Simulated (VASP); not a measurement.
Input of a VASP 6.6.1 run:

Contents of INCAR:

```
PREC = Accurate ; ENCUT = 600
EDIFF = 1E-6 ; ISMEAR = 0
SIGMA = 0.15 ; LREAL = F
LASPH = T ; NELM = 120
ALGO = Normal ; ISIF = 2
LWAVE = F ; LCHARG = T
GGA = PE ; LELF = T
LVHAR = T ; NBANDS = 24
GGA_COMPAT = F
```

File KPOINTS:

```
Automatic mesh
0
Gamma
  4 4 2
```

POSCAR

```
TaCl2F
1.0
    3.3154569275      0.0000000024      0.0000000000
   -1.6577284658      2.8712699232      0.0000000000
    0.0000000000      0.0000000000      7.9191275213
Ta Cl F
1 2 1
Direct
    0.0000000000      0.0000000000      0.4588867799
    0.0000000000      0.0000000000      0.1836602367
    0.6666666667      0.3333333333      0.6661921591
    0.6666666667      0.3333333333      0.9392608243
```

Potentials or basis: VASP PAW PBE potentials, release 64 (Ta_pv, Cl, F).

Launch:

```console
$ cat potpaw_PBE.64/Ta_pv/POTCAR potpaw_PBE.64/Cl/POTCAR potpaw_PBE.64/F/POTCAR > POTCAR
$ mpirun -np 1 vasp_std > vasp.out
```

Q: Estimate the band gap on the k mesh.

A: 0.09 eV (least direct gap 0.40 eV).

Q: What does it give for the largest force?

A: 0.035 eV/Å.

Q: Estimate the pressure.

A: 0.0 GPa.

Forces in eV/Å, atoms in the order of the input:
```
Ta   0.000  0.000 -0.035
Cl   0.000  0.000 -0.002
Cl   0.000  0.000  0.029
F    0.000  0.000  0.009
```

Caveat: the k points lie up to 0.55 Å⁻¹ apart; the smearing spreads over this small gap; spin-orbit coupling is left out, which moves the levels of the heavy elements. A k mesh can miss the band edges.

The PBE single point behind this (4 atoms in its input) took 29 s of wall time on one MPI rank of Intel Xeon 8481C. The host was shared with other jobs, which can slow a run.
